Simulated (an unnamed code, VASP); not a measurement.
**Hf2N in VASP and in the unnamed code**

File POSCAR:

```
Hf2N
1.0
    5.3693977654      0.0676091837     -0.0100803791
    0.0676091837      5.3410076941     -0.0219378807
   -0.0061511044     -0.0133866191      3.2797232594
Hf N
4 2
Direct
    0.3051421287      0.3155232424      0.0022894410
    0.7149827838      0.7047324257     -0.0067798012
    0.7914297399      0.2086445349      0.4845145773
    0.2056250317      0.8024808480      0.5019572923
    0.0025836130      0.0049123148     -0.0173675411
    0.5018637063      0.5025965176      0.5211968231
```

Contents of INCAR.step1:

```
PREC = Accurate
ENCUT = 520
ISMEAR = 0
SIGMA = 0.1
LREAL = False
LASPH = True
NELM = 80
NBANDS = 34
GGA = PE
ALGO = Normal
EDIFF = 1E-4
LWAVE = True
LCHARG = False
```

Contents of INCAR.step2:

```
PREC = Accurate
ENCUT = 520
EDIFF = 1E-6
ISMEAR = 0
SIGMA = 0.1
LREAL = False
LASPH = True
NELM = 80
ALGO = Normal
ISIF = 2
LWAVE = False
LCHARG = False
METAGGA = R2SCAN
LMIXTAU = True
NBANDS = 34
ISTART = 1
```

The input KPOINTS:

```
Automatic mesh
0
Gamma
  4 4 6
```

Input for the unnamed code:

```yaml
crystal:
  lattice:
    - [5.3693977654, 0.0676091837, -0.0100803791]
    - [0.0676091837, 5.3410076941, -0.0219378807]
    - [-0.0061511044, -0.0133866191, 3.2797232594]
  atoms:
    - { symbol: Hf, position: [0.3051421287, 0.3155232424, 0.002289441] }
    - { symbol: Hf, position: [0.7149827838, 0.7047324257, -0.0067798012] }
    - { symbol: Hf, position: [0.7914297399, 0.2086445349, 0.4845145773] }
    - { symbol: Hf, position: [0.2056250317, 0.802480848, 0.5019572923] }
    - { symbol: "N", position: [0.002583613, 0.0049123148, -0.0173675411] }
    - { symbol: "N", position: [0.5018637063, 0.5025965176, 0.5211968231] }
basis:
  ecutwfc: 500
kpoints:
  mp_grid: { grid: [4, 4, 6] }
hamiltonian:
  xc: r2scan
scf:
  occupations: { method: gaussian, width: 0.1 }
output:
  forces: true
  stress: true
  eigenvalues: true
```

Change from the starting cell: kmesh displaced: [4, 4, 6] Gamma-centred.

Alike in both runs: task single point; functional r2SCAN; k mesh 4 × 4 × 6; occupations gaussian, width 0.1 eV; no spin polarisation.

```csv
,VASP,unnamed code
version,VASP 6.6.1,unnamed code
potentials or method,"VASP PAW PBE potentials, release 64 (Hf_pv, N), cutoff 520 eV","scalar-relativistic, plane waves, PAW"
valence electrons in the cell,50,114
```

|  | VASP | unnamed code | unnamed code less VASP |
| --- | --- | --- | --- |
| gap on the k mesh at the Fermi level (eV) | none | none | - |
| pressure (GPa) | -4.3 | -2.8 | +1.45 |
| traceless stress, the component that is largest in VASP (GPa) | -3.46 | -3.50 | -0.043 |
| rms of the force components (eV/Å) | 0.540 | 0.551 | +0.0114 |

VASP's potentials were made for PBE, not for r2SCAN. Atom by atom the forces differ by 0.014 eV/Å (rms over components). A gap of «none» marks a metal or a gap that the smearing closes. The functional is the same, so the differences come from potentials, cutoffs and numerics. VASP's potentials hold 50 valence electrons a cell and the unnamed code's 114, so a difference there can come from the potentials and not from the codes.

Spin-orbit coupling is off throughout.

Cost of the runs:

|  | VASP | unnamed code |
| --- | --- | --- |
| wall time | not given | 110 s |
| run on | 1 core | 1 thread |
| processor | AMD EPYC 9R45 (Zen 5) | Intel Xeon at 2.5 GHz (Skylake/Cascade Lake) |
| launch command | `mpirun -np 1 vasp_std > vasp.out` | `dft run input.yaml --threads 1 --pin off --max-ram 2560MiB --backend cpu --events-out ev --progress --plain --runs-dir out` |

Each run was timed once on a host shared with other jobs, which can slow it. A run may also have computed things that aren't shown. The unnamed code was a development build. These times show the scale of the cost.
